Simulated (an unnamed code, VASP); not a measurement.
**RbVBr3: VASP beside the unnamed code**

```
Rb V Br
1.0
     7.40800    0.00000    0.00000
    -3.70400    6.41552    0.00000
     0.00000    0.00000    6.28000
Rb V Br
2 2 6
Direct
  0.33333 0.66667 0.75000
  0.66667 0.33333 0.25000
  0.00000 0.00000 0.00000
  0.00000 0.00000 0.50000
  0.16660 0.33320 0.25000
  0.83340 0.16660 0.75000
  0.66680 0.83340 0.25000
  0.83340 0.66680 0.75000
  0.16660 0.83340 0.25000
  0.33320 0.16660 0.75000
```

Alike in both runs: task single point; functional r2SCAN; k mesh 5 × 5 × 5; occupations fermi-dirac, width 0.05 eV; no spin polarisation.

```csv
,VASP,unnamed code
version,VASP 6.6.1,unnamed code
potentials or method,"VASP PAW PBE potentials, release 64 (Rb_sv, V_sv, Br)",PAW plane waves
plane-wave cutoff (eV),520,500
valence electrons in the cell,86,86
```

```csv
,VASP,unnamed code,unnamed code less VASP
pressure (GPa),-2.1,-2.1,-0.02
"traceless stress, the component that is largest in VASP (GPa)",-2.08,-2.08,+0.008
rms of the force components (eV/Å),0.208,0.211,+0.0034
```

VASP's potentials were made for PBE, not for r2SCAN. Atom by atom the forces differ by 0.003 eV/Å (rms over components). With one functional, cell and mesh, what is left measures potentials, basis and numerics.

Time and hardware:

- unnamed code: 4.9 s of wall time on 4 threads of an AMD EPYC 9R45 (Zen 5), started by `dft run input.yaml --threads 4 --pin off --max-ram 10240MiB --backend cpu --events-out ev --progress --plain --runs-dir out`.

Each time is that of a single run on a shared host, so it is rough. A run may also have computed things that aren't shown. The unnamed code was a development build.
